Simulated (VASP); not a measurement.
Here is a VASP 6.6.1 calculation.

Contents of INCAR:

```
SYSTEM = Ge
PREC     = Accurate       ! precision mode
ENCUT    = 600            ! plane-wave cutoff, eV
EDIFF    = 1E-6           ! SCF threshold, eV
ISMEAR   = 0              ! smearing method
SIGMA    = 0.1            ! smearing width, eV
LREAL    = .FALSE.        ! projectors in reciprocal space
LASPH    = .TRUE.         ! aspherical terms in the spheres
NELM     = 100            ! most SCF steps
ALGO     = Normal         ! electronic algorithm
ISIF     = 3              ! what is computed and relaxed
LWAVE    = .FALSE.        ! write WAVECAR
LCHARG   = .FALSE.        ! write CHGCAR
GGA      = PE             ! functional
IBRION   = 2              ! ionic algorithm
NSW      = 100            ! ionic steps
EDIFFG   = -0.01          ! ionic threshold
KPAR     = 4
```

File KPOINTS:

```
regular mesh
0
G
  9 9 9
  0 0 0
```

The input POSCAR:

```
Ge
1.0
    5.0124018495      2.8939115571      1.9886385167
   -5.0124018495      2.8939115571      1.9886385167
    0.0000000000     -5.7878231142      1.9886385167
Ge
8
Direct
    0.7144810000      0.7144810000      0.7144810000
    0.2855190000      0.2855190000      0.2855190000
    0.0269300000      0.7217670000      0.5300530000
    0.5300530000      0.0269300000      0.7217670000
    0.7217670000      0.5300530000      0.0269300000
    0.9730700000      0.2782330000      0.4699470000
    0.4699470000      0.9730700000      0.2782330000
    0.2782330000      0.4699470000      0.9730700000
```

Potentials or basis: VASP PAW PBE potentials, release 64 (Ge_d).

Launch:

```bash
$ cat potpaw_PBE.64/Ge_d/POTCAR > POTCAR
$ mpirun -np 4 vasp_std > vasp.out
```

(1) Estimate the band gap on the k mesh.

(2) Predict the space group after relaxing (to 0.1 Å).

Answers

(1) zero (bands 56 and 57 overlap by 0.38 eV).

(2) R-3 (No. 148).

Caveat: semilocal functionals underestimate gaps, and a narrow one can read as zero.

The PBE cell relaxation behind this (8 atoms in its input) took 14 min of wall time on 4 MPI ranks of AMD EPYC 9R45 (Zen 5). The host was shared, so the time is rough.
